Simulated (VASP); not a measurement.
# BeSe2 (P4_2/nmc) in VASP: single point with PBE

Aim: the single point of BeSe2 with PBE.

Everything below comes from runs of VASP 6.6.1. Logs are shortened: lines on timing, memory, paths and dates and some standing lists are left out, and cuts for length are marked.

## Step 1: The cell of the first run

Symmetry: P4_2/nmc, No. 137, tetragonal system. Conventional cell: a = 3.484 Å, b = 3.484 Å, c = 10.376 Å, α = 90.00°, β = 90.00°, γ = 90.00°. Be (site symmetry -4m2) has 4 Se at 2.16 Å within 2.9 Å. Se (site symmetry 2mm) has 2 Be at 2.16 Å within 2.9 Å.

The cell was generated, and may not be a known phase.

## Step 2: Single point, PBE

INCAR reads:

```
  PREC = Accurate
  ENCUT = 600
  EDIFF = 1E-6
  ISMEAR = 0
  SIGMA = 0.2
  LREAL = False
  LASPH = True
  NELM = 120
  ALGO = Normal
  ISIF = 2
  LWAVE = False
  LCHARG = False
  GGA = PE
  NBANDS = 23
  GGA_COMPAT = False
```

KPOINTS reads:

```
regular mesh
0
Gamma
  5 5 2
```

POSCAR reads:

```
BeSe2
1.0
    3.4842071671      0.0000000000      0.0000000000
    0.0000000000      3.4842071671      0.0000000000
    0.0000000000      0.0000000000     10.3761165374
Be Se
2 4
Direct
    0.0000000000      0.0000000000      0.0000000000
    0.5000000000      0.5000000000      0.5000000000
    0.5000000000      0.0000000000      0.1235958009
    0.0000000000      0.5000000000      0.3764041991
    0.0000000000      0.5000000000      0.8764041991
    0.5000000000      0.0000000000      0.6235958009
```

Potentials or basis: VASP PAW PBE potentials, release 64 (Be, Se).

The run is started by

```
$ cat potpaw_PBE.64/Be/POTCAR potpaw_PBE.64/Se/POTCAR > POTCAR
$ mpirun -np 1 vasp_std > vasp.out
```

OUTCAR:

```text
PREC = Accurate
   ENCUT = 600
   EDIFF = 1E-6
   ISMEAR = 0
   LREAL = False
   LASPH = True
   NELM = 120
   ISIF = 2
   GGA = PE

 ion  position               nearest neighbor table
   1  0.000  0.000  0.000-   3 2.16   5 2.16   5 2.16   3 2.16
   2  0.500  0.500  0.500-   4 2.16   6 2.16   6 2.16   4 2.16
   3  0.500  0.000  0.124-   1 2.16   1 2.16
   4  0.000  0.500  0.376-   2 2.16   2 2.16
   5  0.000  0.500  0.876-   1 2.16   1 2.16
   6  0.500  0.000  0.624-   2 2.16   2 2.16

  LATTYP: Found a simple tetragonal cell.
 ALAT       =     3.4842071671
 C/A-ratio  =     2.9780423608

  Lattice vectors:

 A1 = (   3.4842071671,   0.0000000000,   0.0000000000)
 A2 = (   0.0000000000,   3.4842071671,   0.0000000000)
 A3 = (   0.0000000000,   0.0000000000,  10.3761165374)

Analysis of symmetry for initial positions (statically):
=====================================================================
 Subroutine PRICEL returns:
 Original cell was already a primitive cell.

 Routine SETGRP: Setting up the symmetry group for a
 simple tetragonal supercell.

 Subroutine GETGRP returns: Found 16 space group operations
 (whereof  8 operations were pure point group operations)
 out of a pool of 16 trial point group operations.

The static configuration has the point symmetry D_2d.
 The point group associated with its full space group is D_4h.

Analysis of symmetry for dynamics (positions and initial velocities):
=====================================================================
 Subroutine PRICEL returns:
 Original cell was already a primitive cell.

 Routine SETGRP: Setting up the symmetry group for a
 simple tetragonal supercell.

 Subroutine GETGRP returns: Found 16 space group operations
 (whereof  8 operations were pure point group operations)
 out of a pool of 16 trial point group operations.

The dynamic configuration has the point symmetry D_2d.
 The point group associated with its full space group is D_4h.

 Subroutine INISYM returns: Found 16 space group operations
 (whereof  8 operations are pure point group operations),
 and found     1 'primitive' translations

----------------------------------------------------------------------------------------

                                     Primitive cell

  volume of cell :     125.9629

  direct lattice vectors                    reciprocal lattice vectors
     3.484207167  0.000000000  0.000000000     0.287009340  0.000000000  0.000000000
     0.000000000  3.484207167  0.000000000     0.000000000  0.287009340  0.000000000
     0.000000000  0.000000000 10.376116537     0.000000000  0.000000000  0.096375170

  length of vectors
     3.484207167  3.484207167 10.376116537     0.287009340  0.287009340  0.096375170

  position of ions in fractional coordinates (direct lattice)
     0.000000000  0.000000000  0.000000000
     0.500000000  0.500000000  0.500000000
     0.500000000  0.000000000  0.123595801
     0.000000000  0.500000000  0.376404199
     0.000000000  0.500000000  0.876404199
     0.500000000  0.000000000  0.623595801

  ion indices of the primitive-cell ions
   primitive index   ion index
                 1           1
                 2           2
                 3           3
                 4           4
                 5           5
                 6           6

----------------------------------------------------------------------------------------

 KPOINTS: regular mesh

Automatic generation of k-mesh.
 Grid dimensions read from file:
 generate k-points for:    5    5    2

 Generating k-lattice:

  Cartesian coordinates                     Fractional coordinates (reciprocal lattice)
     0.057401868  0.000000000  0.000000000     0.200000000  0.000000000  0.000000000
     0.000000000  0.057401868  0.000000000     0.000000000  0.200000000  0.000000000
     0.000000000  0.000000000  0.048187585     0.000000000  0.000000000  0.500000000

  Length of vectors
     0.057401868  0.057401868  0.048187585

  Shift w.r.t. Gamma in fractional coordinates (k-lattice)
     0.000000000  0.000000000  0.000000000

 Subroutine IBZKPT returns following result:
 ===========================================

 Found     12 irreducible k-points:

 Following reciprocal coordinates:
            Coordinates               Weight
  0.000000  0.000000  0.000000      1.000000
  0.200000  0.000000  0.000000      4.000000
  0.400000  0.000000  0.000000      4.000000
  0.200000  0.200000  0.000000      4.000000
  0.400000  0.200000  0.000000      8.000000
  0.400000  0.400000  0.000000      4.000000
  0.000000  0.000000  0.500000      1.000000
  0.200000  0.000000  0.500000      4.000000
  0.400000  0.000000  0.500000      4.000000
  0.200000  0.200000  0.500000      4.000000
  0.400000  0.200000  0.500000      8.000000
  0.400000  0.400000  0.500000      4.000000
   k-points           NKPTS =     12   k-points in BZ     NKDIM =     12   number of bands    NBANDS=     23
   number of dos      NEDOS =    301   number of ions     NIONS =      6
   total plane-waves  NPLWV =  65856
   dimension x,y,z NGX =    28 NGY =   28 NGZ =   84
   dimension x,y,z NGXF=    56 NGYF=   56 NGZF=  168
   ions per type =               2   4
   NGX,Y,Z   is equivalent  to a cutoff of  13.36, 13.36, 13.46 a.u.
   NGXF,Y,Z  is equivalent  to a cutoff of  26.72, 26.72, 26.92 a.u.
 SYSTEM =  unknown system
   PREC   = accura    normal or accurate (medium, high low for compatibility)
   ISTART =      0    job   : 0-new  1-cont  2-samecut
   ICHARG =      2    charge: 1-file 2-atom 10-const
   ISPIN  =      1    spin polarized calculation?
   LNONCOLLINEAR =      F non collinear calculations
   LSORBIT =      F    spin-orbit coupling
   LASPH  =      T    aspherical Exc in radial PAW
   ENCUT  =  600.0 eV  44.10 Ry    6.64 a.u.   6.96  6.96 20.72*2*pi/ulx,y,z
   NELM   =    120;   NELMIN=  2; NELMDL= -5     # of ELM steps
   EDIFF  = 0.1E-05   stopping-criterion for ELM
   LREAL  =      F    real-space projection
   EDIFFG = 0.1E-04   stopping-criterion for IOM
   NSW    =      0    number of steps for IOM
   IBRION =     -1    ionic relax: 0-MD 1-quasi-New 2-CG
   NFREE  =      0    steps in history (QN), initial steepest desc. (CG)
   ISIF   =      2    stress and relaxation
   ISYM   =      2    0-nonsym 1-usesym 2-fastsym
   POTIM  = 0.5000    time-step for ionic-motion
   TEBEG  =    0.0;   TEEND  =   0.0 temperature during run
   PSTRESS=    0.0 pullay stress
   NELECT =      28.0000    total number of electrons
   NUPDOWN=      -1.0000    fix difference up-down
   EMIN   =  10.00;   EMAX   =-10.00  energy-range for DOS
   EFERMI =   0.00;   METHOD = LEGACY
   ISMEAR =     0;   SIGMA  =   0.20  broadening in eV -4-tet -1-fermi 0-gaus
   EFERMI_NEDOS =   21; number of points for ismear=-14 and -15
   IALGO  =     38    algorithm
   IMIX   =      4    mixing-type and parameters
     AMIX     =   0.40;   BMIX     =  1.00
     AMIX_MAG =   1.60;   BMIX_MAG =  1.00
  volume/ion in A,a.u.               =      20.99       141.67
  Fermi-wavevector in a.u.,A,eV,Ry     =   0.991699  1.874040 13.380882  0.983467
  Thomas-Fermi vector in A             =   2.123459
   LORBIT       =      0    0 simple, 1 ext, 2 COOP (PROOUT), +10 PAW based schemes
   GGA     = PE    functional components
   LHFCALC =     F    Hartree Fock is set to
   AEXX    =    0.0000 exact exchange contribution
   IVDW    =     0    specifies the selected vdW correction
   LEPSILON=     F    determine dielectric tensor
   LRPA    =     F    only Hartree local field effects (RPA)
 non-spin polarized calculation
 Gauss-broadening in eV      SIGMA  =   0.20
  energy-cutoff  :      600.00
  volume of cell :      125.96
 maximum number of plane-waves:      4222
 NGX is ok and might be reduce to    28

 number of electron      27.9999997 magnetization

 Free energy of the ion-electron system (eV)
  ---------------------------------------------------
  ext. energy  EPLUGINS =         0.00000000
  ---------------------------------------------------
  free energy    TOTEN  =       -22.11183061 eV

  energy without entropy =      -22.02294951  energy(sigma->0) =      -22.06739006

 E-fermi :   2.2065     XC(G=0):  -9.1900

 val. band max:        2.1930306571   @ k =   0.4000   0.0000   0.5000
 cond. band min:       2.2233138780   @ k =   0.2000   0.0000   0.0000
 fundamental gap:      0.0302832209
 Fermi energy:         2.2064762165

 k-point     1 :       0.0000    0.0000    0.0000
  band No.  band energies     occupation
      1     -11.2760      2.00000
      2     -10.7608      2.00000
      3     -10.2431      2.00000
      4      -9.4778      2.00000
      5      -1.8943      2.00000
      6       0.0850      2.00000
[... 15 lines left out ...]
     22       9.6177      0.00000
     23      10.0503      0.00000

 k-point     2 :       0.2000    0.0000    0.0000
  band No.  band energies     occupation
      1     -10.9900      2.00000
      2     -10.5263      2.00000
      3     -10.0682      2.00000
      4      -9.4368      2.00000
      5      -1.5570      2.00000
      6      -1.0032      2.00000
[... 15 lines left out ...]
     22      10.0619      0.00000
     23      10.1589      0.00000

 k-point     3 :       0.4000    0.0000    0.0000
  band No.  band energies     occupation
      1     -10.2766      2.00000
      2     -10.0263      2.00000
      3      -9.8034      2.00000
      4      -9.5934      2.00000
      5      -2.5628      2.00000
      6      -2.4793      2.00000
[... 15 lines left out ...]
     22       9.9246      0.00000
     23      10.6007      0.00000

 k-point     4 :       0.2000    0.2000    0.0000
  band No.  band energies     occupation
      1     -10.7150      2.00000
      2     -10.2998      2.00000
      3      -9.8966      2.00000
      4      -9.3732      2.00000
      5      -1.2399      2.00000
      6      -1.0365      2.00000
[... 15 lines left out ...]
     22      10.6625      0.00000
     23      10.8144      0.00000

 k-point     5 :       0.4000    0.2000    0.0000
  band No.  band energies     occupation
      1     -10.0434      2.00000
      2      -9.8231      2.00000
      3      -9.6326      2.00000
      4      -9.4550      2.00000
      5      -2.2664      2.00000
      6      -2.2524      2.00000
[... 15 lines left out ...]
     22      10.3577      0.00000
     23      10.3806      0.00000

 k-point     6 :       0.4000    0.4000    0.0000
  band No.  band energies     occupation
      1      -9.5348      2.00000
      2      -9.4230      2.00000
      3      -9.3417      2.00000
      4      -9.2801      2.00000
      5      -2.2396      2.00000
      6      -2.0680      2.00000
[... 15 lines left out ...]
     22       9.2991      0.00000
     23      11.0629      0.00000

 k-point     7 :       0.0000    0.0000    0.5000
  band No.  band energies     occupation
      1     -11.0931      2.00000
      2     -11.0931      2.00000
      3      -9.7904      2.00000
      4      -9.7904      2.00000
      5      -1.2572      2.00000
      6      -1.2572      2.00000
[... 15 lines left out ...]
     22       9.5897      0.00000
     23      10.3510      0.00000

 k-point     8 :       0.2000    0.0000    0.5000
  band No.  band energies     occupation
      1     -10.8300      2.00000
      2     -10.8172      2.00000
      3      -9.6995      2.00000
      4      -9.6781      2.00000
      5      -1.5577      2.00000
      6      -1.3358      2.00000
[... 15 lines left out ...]
     22      10.0512      0.00000
     23      10.3756      0.00000

 k-point     9 :       0.4000    0.0000    0.5000
  band No.  band energies     occupation
      1     -10.2023      2.00000
      2     -10.1568      2.00000
      3      -9.6993      2.00000
      4      -9.6408      2.00000
      5      -2.5833      2.00000
      6      -2.3188      2.00000
[... 15 lines left out ...]
     22      10.0865      0.00000
     23      10.4227      0.00000

 k-point    10 :       0.2000    0.2000    0.5000
  band No.  band energies     occupation
      1     -10.5645      2.00000
      2     -10.5645      2.00000
      3      -9.5782      2.00000
      4      -9.5782      2.00000
      5      -1.3290      2.00000
      6      -1.3290      2.00000
[... 15 lines left out ...]
     22       9.7291      0.00000
     23      10.7316      0.00000

 k-point    11 :       0.4000    0.2000    0.5000
  band No.  band energies     occupation
      1      -9.9739      2.00000
      2      -9.9420      2.00000
      3      -9.5390      2.00000
      4      -9.4989      2.00000
      5      -2.3162      2.00000
      6      -2.0964      2.00000
[... 15 lines left out ...]
     22      10.6127      0.00000
     23      10.8142      0.00000

 k-point    12 :       0.4000    0.4000    0.5000
  band No.  band energies     occupation
      1      -9.4900      2.00000
      2      -9.4900      2.00000
      3      -9.2999      2.00000
      4      -9.2999      2.00000
      5      -2.1529      2.00000
      6      -2.1529      2.00000
[... 15 lines left out ...]
     22       9.2027      0.00000
     23      10.3191      0.00000

------------------------ aborting loop because EDIFF is reached ----------------------------------------

  FORCE on cell =-STRESS in cart. coord.  units (eV):
  Direction    XX          YY          ZZ          XY          YZ          ZX
  --------------------------------------------------------------------------------------
  -------------------------------------------------------------------------------------
  Total        0.0382871      0.0382871      0.0033324      0.0000000      0.0000000      0.0000000
  in kB        0.4869906      0.4869906      0.0423857      0.0000000      0.0000000      0.0000000
  external PRESSURE =       0.3387890 kB  Pullay stress =       0.0000000 kB

 VOLUME and BASIS-vectors are now :
 -----------------------------------------------------------------------------
  energy-cutoff  :      600.00
  volume of cell :      125.96
      direct lattice vectors                 reciprocal lattice vectors
     3.484207167  0.000000000  0.000000000     0.287009340  0.000000000  0.000000000
     0.000000000  3.484207167  0.000000000     0.000000000  0.287009340  0.000000000
     0.000000000  0.000000000 10.376116537     0.000000000  0.000000000  0.096375170

 POSITION                                       TOTAL-FORCE (eV/Angst)
 -----------------------------------------------------------------------------------
      0.00000      0.00000      0.00000         0.000000     -0.000000      0.000000
      1.74210      1.74210      5.18806        -0.000000      0.000000      0.000000
      1.74210      0.00000      1.28244        -0.000000      0.000000      0.004206
      0.00000      1.74210      3.90561         0.000000      0.000000     -0.004206
      0.00000      1.74210      9.09367        -0.000000      0.000000     -0.004206
      1.74210      0.00000      6.47050        -0.000000      0.000000      0.004206
 -----------------------------------------------------------------------------------
    total drift:                                0.000000     -0.000000      0.000000

  FREE ENERGIE OF THE ION-ELECTRON SYSTEM (eV)
  ---------------------------------------------------
  free  energy   TOTEN  =       -22.1118306135 eV

  energy  without entropy=      -22.0229495094  energy(sigma->0) =      -22.06739006
```

Wall time 84 s (1 thread of Intel Xeon 8481C, shared host); peak memory 0.24 GiB.

What came out:

```yaml
Free_energy: -22.1118 eV
Pressure: 0.0 GPa
Largest_force: 0.004 eV/Å
Band_gap_on_the_k_mesh: zero (bands 14 and 15 overlap by 1.95 eV)
```

Forces in eV/Å, atoms in the order of the input:
```
Be   0.000  0.000  0.000
Be   0.000  0.000  0.000
Se   0.000  0.000  0.004
Se   0.000  0.000 -0.004
Se   0.000  0.000 -0.004
Se   0.000  0.000  0.004
```

Caveat: the k points lie up to 0.36 Å⁻¹ apart, too coarse for converged energies and pressures of a metal.

The gap in the log of VASP goes by the Fermi energy; the results here count the filled bands.